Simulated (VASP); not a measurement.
A run of VASP 6.6.1 is set up as follows.

File INCAR:

```
ALGO = Normal
EDIFF = 1E-6
EDIFFG = -5E-4
ENCUT = 600
GGA = PE
IBRION = 2
ISIF = 3
ISMEAR = 0
LASPH = True
LCHARG = False
LREAL = False
LWAVE = False
NELM = 100
NSW = 80
PREC = Accurate
SIGMA = 0.01
```

File KPOINTS:

```
k-points
0
Gamma
  8 8 5
```

POSCAR

```
GaN
1.0
    3.1890000000      0.0000000000      0.0000000000
   -1.5945000000      2.7617550127      0.0000000000
    0.0000000000      0.0000000000      5.1850000000
Ga N
2 2
Direct
    0.3333333333      0.6666666667      0.0000000000
    0.6666666667      0.3333333333      0.5000000000
    0.3333333333      0.6666666667      0.3770000000
    0.6666666667      0.3333333333      0.8770000000
```

Potentials or basis: VASP PAW PBE potentials, release 64 (Ga_d, N).

Command:

```bash
$ cat potpaw_PBE.64/Ga_d/POTCAR potpaw_PBE.64/N/POTCAR > POTCAR
$ mpirun -np 1 vasp_std > vasp.out
```

Task: What does it give for the band gap on the k mesh?

Result: 1.72 eV.

Task: Predict the relaxed volume.

Result: 11.76 Å³/atom.

Task: Estimate the space group after relaxing (to 0.1 Å).

Result: P6_3mc (No. 186).

Task: What does it give for the relaxed cell?

Result: a = 3.218 Å, b = 3.218 Å, c = 5.243 Å, α = 90.00°, β = 90.00°, γ = 120.00°.

Final structure:
```cif
data_structure
_symmetry_space_group_name_H-M 'P 1'
_symmetry_Int_Tables_number 1
_cell_length_a 3.2180
_cell_length_b 3.2180
_cell_length_c 5.2432
_cell_angle_alpha 90.000
_cell_angle_beta 90.000
_cell_angle_gamma 120.000
_cell_volume 47.02
loop_
_atom_site_label
_atom_site_type_symbol
_atom_site_fract_x
_atom_site_fract_y
_atom_site_fract_z
_atom_site_occupancy
Ga1 Ga 0.33333 0.66667 0.00015 1
Ga2 Ga 0.66667 0.33333 0.50015 1
N1 N 0.33333 0.66667 0.37685 1
N2 N 0.66667 0.33333 0.87685 1
```

Timing: the PBE cell relaxation behind this (4 atoms in its input) took 3.3 min (wall time) on one MPI rank of AMD EPYC 9R45 (Zen 5). The host was shared with other jobs.
